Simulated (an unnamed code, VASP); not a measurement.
**Cu in VASP and in the unnamed code**

```
Cu
1.0
     2.55619    0.00000    0.00000
    -1.27810    2.21373    0.00000
     0.00000    0.00000    4.17424
Cu
2
Cartesian
  0.0000 0.0000 0.0000
  0.0000 1.4758 2.0871
```

Alike in both runs: task relaxation of cell and atoms; functional PBE; k mesh 18 × 18 × 10; occupations gaussian, width 0.1 eV; no spin polarisation.

|  | VASP | unnamed code |
| --- | --- | --- |
| version | VASP 6.6.1 | unnamed code |
| potentials or method | VASP PAW PBE potentials, release 64 (Cu) | scalar-relativistic, plane waves, PAW |
| plane-wave cutoff (eV) | 600 | 420 |
| valence electrons in the cell | 22 | 38 |

VASP gave:

| Item | Value |
| --- | --- |
| gap on the k mesh at the Fermi level, each at its own relaxed structure (eV) | none |
| relaxed volume (Å³/atom) | 12.03 |
| relaxed length of the cell vector where the two differ most in proportion (Å) | 2.572 |

Estimate the unnamed code's values.

gap on the k mesh at the Fermi level, each at its own relaxed structure (eV): none; relaxed volume (Å³/atom): 11.97; relaxed length of the cell vector where the two differ most in proportion (Å): 2.568.

A gap of «none» marks a metal or a gap that the smearing closes. VASP's potentials hold 22 valence electrons a cell and the unnamed code's 38, so a difference there can come from the potentials and not from the codes.

How long it took:

|  | VASP | unnamed code |
| --- | --- | --- |
| wall time | not given | 73 s |
| run on | 1 core | 1 thread |
| processor | Intel Xeon 6975P-C (Granite Rapids) | Intel Xeon at 2.5 GHz (Skylake/Cascade Lake) |
| launch command | `mpirun -np 1 vasp_std > vasp.out` | `dft run input.yaml --threads 1 --pin off --max-ram 2560MiB --backend cpu --events-out ev --progress --plain --runs-dir out` |

Each run was timed once on a shared host, so it is rough. The unnamed code's time covers its whole relaxation, of 4 steps. The unnamed code was a development build.
